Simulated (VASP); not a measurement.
# Ga (Cmce) in VASP: further runs

The runs below take Ga through single point, with PBEsol.

Everything below comes from runs of VASP 6.6.1. Logs are shortened: lines on timing, memory, paths and dates and some standing lists are left out, and cuts for length are marked.

## Step 1: The cell of the first run

It takes space group Cmce (No. 64, orthorhombic). The conventional cell has a = 4.471 Å, b = 7.594 Å, c = 4.492 Å, α = 90.00°, β = 90.00°, γ = 90.00°. Within 3.3 Å of Ga (site symmetry m) lie 7 Ga at 2.48 to 2.76 Å.

## Step 2: Single point, PBEsol

File INCAR:

```
SYSTEM = Ga
  PREC = Accurate
  ENCUT = 520
  EDIFF = 1E-7
  ISMEAR = 0
  SIGMA = 0.1
  LREAL = .False.
  LASPH = .True.
  NELM = 100
  ALGO = Fast
  ISIF = 2
  LWAVE = .False.
  LCHARG = .False.
  GGA = PS
  NBANDS = 34
```

File KPOINTS:

```
regular mesh
0
Gamma
  12 12 10
  0 0 0
```

File POSCAR:

```
Ga
1.0
    2.2357487314     -3.7971115872      0.0000000000
    2.2357487314      3.7971115872      0.0000000000
    0.0000000000      0.0000000000      4.4923282041
Ga
4
Direct
    0.6559909623      0.3440090377      0.4166879290
    0.8440090377      0.1559909623      0.9166879290
    0.3440090377      0.6559909623      0.5833120710
    0.1559909623      0.8440090377      0.0833120710
```

Potentials or basis: VASP PAW PBE potentials, release 64 (Ga_d).

Started as:

```bash
$ cat potpaw_PBE.64/Ga_d/POTCAR > POTCAR
$ mpirun -np 1 vasp_std > vasp.out
```

OUTCAR:

```text
SYSTEM = Ga
   PREC = Accurate
   ENCUT = 520
   EDIFF = 1E-7
   ISMEAR = 0
   LREAL = .False.
   LASPH = .True.
   NELM = 100
   ISIF = 2
   GGA = PS

 ion  position               nearest neighbor table
   1  0.656  0.344  0.417-   3 2.48   2 2.66   2 2.66   4 2.69   4 2.69   3 2.76   3 2.76
   2  0.844  0.156  0.917-   4 2.48   1 2.66   1 2.66   3 2.69   3 2.69   4 2.76   4 2.76
   3  0.344  0.656  0.583-   1 2.48   4 2.66   4 2.66   2 2.69   2 2.69   1 2.76   1 2.76
   4  0.156  0.844  0.083-   2 2.48   3 2.66   3 2.66   1 2.69   1 2.69   2 2.76   2 2.76

  LATTYP: Found a base centered orthorhombic cell.
 ALAT       =     4.4714974628
 B/A-ratio  =     1.6983624027
 C/A-ratio  =     1.0046585605

  Lattice vectors:

 A1 = (   2.2357487314,  -3.7971115872,   0.0000000000)
 A2 = (   2.2357487314,   3.7971115872,   0.0000000000)
 A3 = (   0.0000000000,   0.0000000000,   4.4923282041)

Analysis of symmetry for initial positions (statically):
=====================================================================
 Subroutine PRICEL returns:
 Original cell was already a primitive cell.

 Routine SETGRP: Setting up the symmetry group for a
 base centered orthorhombic supercell.

 Subroutine GETGRP returns: Found  8 space group operations
 (whereof  4 operations were pure point group operations)
 out of a pool of  8 trial point group operations.

The static configuration has the point symmetry C_2h.
 The point group associated with its full space group is D_2h.

Analysis of symmetry for dynamics (positions and initial velocities):
=====================================================================
 Subroutine PRICEL returns:
 Original cell was already a primitive cell.

 Routine SETGRP: Setting up the symmetry group for a
 base centered orthorhombic supercell.

 Subroutine GETGRP returns: Found  8 space group operations
 (whereof  4 operations were pure point group operations)
 out of a pool of  8 trial point group operations.

The dynamic configuration has the point symmetry C_2h.
 The point group associated with its full space group is D_2h.

 Subroutine INISYM returns: Found  8 space group operations
 (whereof  4 operations are pure point group operations),
 and found     1 'primitive' translations

----------------------------------------------------------------------------------------

                                     Primitive cell

  volume of cell :      76.2742

  direct lattice vectors                    reciprocal lattice vectors
     2.235748731 -3.797111587  0.000000000     0.223638727 -0.131679038  0.000000000
     2.235748731  3.797111587  0.000000000     0.223638727  0.131679038  0.000000000
     0.000000000  0.000000000  4.492328204     0.000000000  0.000000000  0.222601723

  length of vectors
     4.406430392  4.406430392  4.492328204     0.259525816  0.259525816  0.222601723

  position of ions in fractional coordinates (direct lattice)
     0.655990962  0.344009038  0.416687929
     0.844009038  0.155990962  0.916687929
     0.344009038  0.655990962  0.583312071
     0.155990962  0.844009038  0.083312071

  ion indices of the primitive-cell ions
   primitive index   ion index
                 1           1
                 2           2
                 3           3
                 4           4

----------------------------------------------------------------------------------------

 KPOINTS: regular mesh

Automatic generation of k-mesh.
 Grid dimensions read from file:
 generate k-points for:   12   12   10

 Generating k-lattice:

  Cartesian coordinates                     Fractional coordinates (reciprocal lattice)
     0.018636561 -0.010973253  0.000000000     0.083333333 -0.000000000  0.000000000
     0.018636561  0.010973253  0.000000000    -0.000000000  0.083333333  0.000000000
     0.000000000  0.000000000  0.022260172     0.000000000  0.000000000  0.100000000

  Length of vectors
     0.021627151  0.021627151  0.022260172

  Shift w.r.t. Gamma in fractional coordinates (k-lattice)
     0.000000000  0.000000000  0.000000000

 Subroutine IBZKPT returns following result:
 ===========================================

 Found    258 irreducible k-points:

 Following reciprocal coordinates:
            Coordinates               Weight
  0.000000  0.000000  0.000000      1.000000
  0.083333  0.000000  0.000000      4.000000
  0.166667  0.000000  0.000000      4.000000
  0.250000  0.000000  0.000000      4.000000
  0.333333  0.000000  0.000000      4.000000
  0.416667  0.000000  0.000000      4.000000
[... 16 lines left out ...]
  0.500000  0.166667  0.000000      4.000000
 -0.416667  0.166667  0.000000      4.000000
 [... further k-points ...]
   k-points           NKPTS =    258   k-points in BZ     NKDIM =    258   number of bands    NBANDS=     34
   number of dos      NEDOS =    301   number of ions     NIONS =      4
   total plane-waves  NPLWV =  46656
   dimension x,y,z NGX =    36 NGY =   36 NGZ =   36
   dimension x,y,z NGXF=    72 NGYF=   72 NGZF=   72
   ions per type =               4
   NGX,Y,Z   is equivalent  to a cutoff of  13.58, 13.58, 13.32 a.u.
   NGXF,Y,Z  is equivalent  to a cutoff of  27.16, 27.16, 26.64 a.u.
 SYSTEM =  Ga
   PREC   = accura    normal or accurate (medium, high low for compatibility)
   ISTART =      0    job   : 0-new  1-cont  2-samecut
   ICHARG =      2    charge: 1-file 2-atom 10-const
   ISPIN  =      1    spin polarized calculation?
   LNONCOLLINEAR =      F non collinear calculations
   LSORBIT =      F    spin-orbit coupling
   LASPH  =      T    aspherical Exc in radial PAW
   ENCUT  =  520.0 eV  38.22 Ry    6.18 a.u.   8.19  8.19  8.35*2*pi/ulx,y,z
   NELM   =    100;   NELMIN=  2; NELMDL= -5     # of ELM steps
   EDIFF  = 0.1E-06   stopping-criterion for ELM
   LREAL  =      F    real-space projection
   EDIFFG = 0.1E-05   stopping-criterion for IOM
   NSW    =      0    number of steps for IOM
   IBRION =     -1    ionic relax: 0-MD 1-quasi-New 2-CG
   NFREE  =      0    steps in history (QN), initial steepest desc. (CG)
   ISIF   =      2    stress and relaxation
   ISYM   =      2    0-nonsym 1-usesym 2-fastsym
   POTIM  = 0.5000    time-step for ionic-motion
   TEBEG  =    0.0;   TEEND  =   0.0 temperature during run
   PSTRESS=    0.0 pullay stress
   NELECT =      52.0000    total number of electrons
   NUPDOWN=      -1.0000    fix difference up-down
   EMIN   =  10.00;   EMAX   =-10.00  energy-range for DOS
   EFERMI =   0.00;   METHOD = LEGACY
   ISMEAR =     0;   SIGMA  =   0.10  broadening in eV -4-tet -1-fermi 0-gaus
   EFERMI_NEDOS =   21; number of points for ismear=-14 and -15
   IALGO  =     68    algorithm
   IMIX   =      4    mixing-type and parameters
     AMIX     =   0.40;   BMIX     =  1.00
     AMIX_MAG =   1.60;   BMIX_MAG =  1.00
  volume/ion in A,a.u.               =      19.07       128.68
  Fermi-wavevector in a.u.,A,eV,Ry     =   1.440843  2.722799 28.246084  2.076029
  Thomas-Fermi vector in A             =   2.559542
   LORBIT       =      0    0 simple, 1 ext, 2 COOP (PROOUT), +10 PAW based schemes
   GGA     = PS    functional components
   LHFCALC =     F    Hartree Fock is set to
   AEXX    =    0.0000 exact exchange contribution
   IVDW    =     0    specifies the selected vdW correction
   LEPSILON=     F    determine dielectric tensor
   LRPA    =     F    only Hartree local field effects (RPA)
 non-spin polarized calculation
 RMM-DIIS sequential band-by-band and
 Gauss-broadening in eV      SIGMA  =   0.10
  energy-cutoff  :      520.00
  volume of cell :       76.27
 maximum number of plane-waves:      2072
 NGX is ok and might be reduce to    36

 number of electron      52.0000009 magnetization

 Free energy of the ion-electron system (eV)
  ---------------------------------------------------
  ext. energy  EPLUGINS =         0.00000000
  ---------------------------------------------------
  free energy    TOTEN  =       -13.41378248 eV

  energy without entropy =      -13.41013148  energy(sigma->0) =      -13.41195698

 E-fermi :   5.0721     XC(G=0): -10.9360

 val. band max:        5.0666131588   @ k =   0.0000   0.0000   0.4000
 cond. band min:       5.0903341771   @ k =   0.0000   0.0000   0.5000
 fundamental gap:      0.0237210183
 Fermi energy:         5.0720663042

 k-point     1 :       0.0000    0.0000    0.0000
  band No.  band energies     occupation
      1     -10.0261      2.00000
      2     -10.0163      2.00000
      3      -9.9792      2.00000
      4      -9.9625      2.00000
      5      -9.9443      2.00000
      6      -9.9197      2.00000
[... 26 lines left out ...]
     33      12.0021      0.00000
     34      12.6856      0.00000

 k-point     2 :       0.0833    0.0000    0.0000
  band No.  band energies     occupation
      1     -10.0277      2.00000
      2     -10.0131      2.00000
      3      -9.9813      2.00000
      4      -9.9658      2.00000
      5      -9.9386      2.00000
      6      -9.9178      2.00000
[... 26 lines left out ...]
     33      12.2600      0.00000
     34      12.7145      0.00000

 k-point     3 :       0.1667    0.0000    0.0000
  band No.  band energies     occupation
      1     -10.0298      2.00000
      2     -10.0038      2.00000
      3      -9.9882      2.00000
      4      -9.9735      2.00000
      5      -9.9285      2.00000
      6      -9.9079      2.00000
[... 26 lines left out ...]
     33      11.6913      0.00000
     34      12.5017      0.00000
[... 704 lines left out ...]
 k-point    23 :       0.5000    0.1667    0.0000
  band No.  band energies     occupation
      1     -10.0465      2.00000
      2     -10.0330      2.00000
      3      -9.9797      2.00000
      4      -9.9540      2.00000
      5      -9.9437      2.00000
      6      -9.8952      2.00000
[... 26 lines left out ...]
     33      12.4159      0.00000
     34      14.0234      0.00000

 k-point    24 :      -0.4167    0.1667    0.0000
  band No.  band energies     occupation
      1     -10.0384      2.00000
      2     -10.0384      2.00000
      3      -9.9705      2.00000
      4      -9.9622      2.00000
      5      -9.9492      2.00000
      6      -9.8987      2.00000
[... 26 lines left out ...]
     33      12.5157      0.00000
     34      13.6019      0.00000

 [... further k-points ...]

------------------------ aborting loop because EDIFF is reached ----------------------------------------

  FORCE on cell =-STRESS in cart. coord.  units (eV):
  Direction    XX          YY          ZZ          XY          YZ          ZX
  --------------------------------------------------------------------------------------
  -------------------------------------------------------------------------------------
  Total        0.0172898     -0.0002105      0.0130198      0.0000000      0.0000000      0.0000000
  in kB        0.3631797     -0.0044213      0.2734864      0.0000000      0.0000000      0.0000000
  external PRESSURE =       0.2107483 kB  Pullay stress =       0.0000000 kB

 VOLUME and BASIS-vectors are now :
 -----------------------------------------------------------------------------
  energy-cutoff  :      520.00
  volume of cell :       76.27
      direct lattice vectors                 reciprocal lattice vectors
     2.235748731 -3.797111587  0.000000000     0.223638727 -0.131679038  0.000000000
     2.235748731  3.797111587  0.000000000     0.223638727  0.131679038  0.000000000
     0.000000000  0.000000000  4.492328204     0.000000000  0.000000000  0.222601723

 POSITION                                       TOTAL-FORCE (eV/Angst)
 -----------------------------------------------------------------------------------
      2.23575     -1.18463      1.87190         0.000000      0.005368      0.002164
      2.23575     -2.61248      4.11806         0.000000     -0.005368      0.002164
      2.23575      1.18463      2.62043         0.000000     -0.005368     -0.002164
      2.23575      2.61248      0.37427         0.000000      0.005368     -0.002164
 -----------------------------------------------------------------------------------
    total drift:                                0.000000     -0.000000      0.000000

  FREE ENERGIE OF THE ION-ELECTRON SYSTEM (eV)
  ---------------------------------------------------
  free  energy   TOTEN  =       -13.4137824838 eV

  energy  without entropy=      -13.4101314800  energy(sigma->0) =      -13.41195698
```

Run time: 19 min. Hardware: 1 thread of Intel Xeon 8259CL, shared host; peak memory 0.56 GiB.

Results:

| Quantity | Value |
| --- | --- |
| Free energy | -13.4138 eV |
| Pressure | 0.0 GPa |
| Largest force | 0.006 eV/Å |
| Band gap on the k mesh | zero (bands 26 and 27 overlap by 1.38 eV) |

Forces in eV/Å, atoms in the order of the input:
```
Ga   0.000  0.005  0.002
Ga   0.000 -0.005  0.002
Ga   0.000 -0.005 -0.002
Ga   0.000  0.005 -0.002
```

Caveat: the PAW data sets were made with another functional, which shifts forces and pressure a little.

## Step 3: Single point, PBEsol

File INCAR:

```
SYSTEM = Ga
ALGO = Fast
EDIFF = 1E-6
ENCUT = 520
GGA = PS
ISIF = 2
ISMEAR = -1
LASPH = .True.
LCHARG = .True.
LELF = .True.
LREAL = .False.
LVHAR = .True.
LWAVE = .False.
NBANDS = 34
NELM = 80
PREC = Accurate
SIGMA = 0.15
```

File KPOINTS:

```
k-points
0
Gamma
  12 12 10
  0 0 0
```

File POSCAR:

```
Ga
1.0
    2.2476197357     -3.7916415812      0.0000000000
    2.2476197357      3.7916415812      0.0000000000
    0.0000000000      0.0000000000      4.4832520399
Ga
4
Direct
    0.6561200885      0.3438799115      0.4158571673
    0.8438799115      0.1561200885      0.9158571673
    0.3438799115      0.6561200885      0.5841428327
    0.1561200885      0.8438799115      0.0841428327
```

Potentials or basis: VASP PAW PBE potentials, release 64 (Ga_d).

Started as:

```bash
$ cat potpaw_PBE.64/Ga_d/POTCAR > POTCAR
$ mpirun -np 1 vasp_std > vasp.out
```

Wall time 16 min (1 thread of Intel Xeon 8259CL, shared host); peak memory 0.56 GiB.

Results (log left out):

```
Free energy            : -13.4420 eV
Pressure               : 0.0 GPa
Largest force          : 0.004 eV/Å
Band gap on the k mesh : zero (bands 26 and 27 overlap by 1.44 eV)
```

Forces on the atoms (eV/Å):
```
Ga   0.000  0.004  0.001
Ga   0.000 -0.004  0.001
Ga   0.000 -0.004 -0.001
Ga   0.000  0.004 -0.001
```

Levels at points of the mesh, in eV from the Fermi level:
| k point | band 22 | band 23 | band 24 | band 25 | band 26 | band 27 | band 28 | band 29 | band 30 | band 31 |
| --- | --- | --- | --- | --- | --- | --- | --- | --- | --- | --- |
| (0.00, 0.00, 0.00) | -4.19 | -3.75 | -1.79 | -1.75 | -0.71 | 0.89 | 1.04 | 1.06 | 5.18 | 5.49 |
| (0.50, 0.00, 0.00) | -8.71 | -3.43 | -3.43 | -1.38 | -1.38 | 0.78 | 0.78 | 4.25 | 4.25 | 5.44 |
| (0.50, 0.50, 0.00) | -7.32 | -4.15 | -3.39 | -1.67 | -1.54 | 1.11 | 1.25 | 3.41 | 3.87 | 4.30 |
| (0.00, 0.00, 0.50) | -9.32 | -0.10 | -0.10 | -0.03 | -0.03 | 0.10 | 0.10 | 2.13 | 2.13 | 3.93 |
| (0.50, 0.00, 0.50) | -7.23 | -6.34 | -6.34 | -1.54 | -1.54 | 0.56 | 0.56 | 7.30 | 7.30 | 7.99 |
| (0.50, 0.50, 0.50) | -7.63 | -5.39 | -5.39 | -1.33 | -1.33 | -1.00 | -1.00 | 6.88 | 6.88 | 8.06 |

Caveat: the PAW data sets were made with another functional, which shifts forces and pressure a little.

The gap in the log of VASP goes by the Fermi energy; the results here count the filled bands.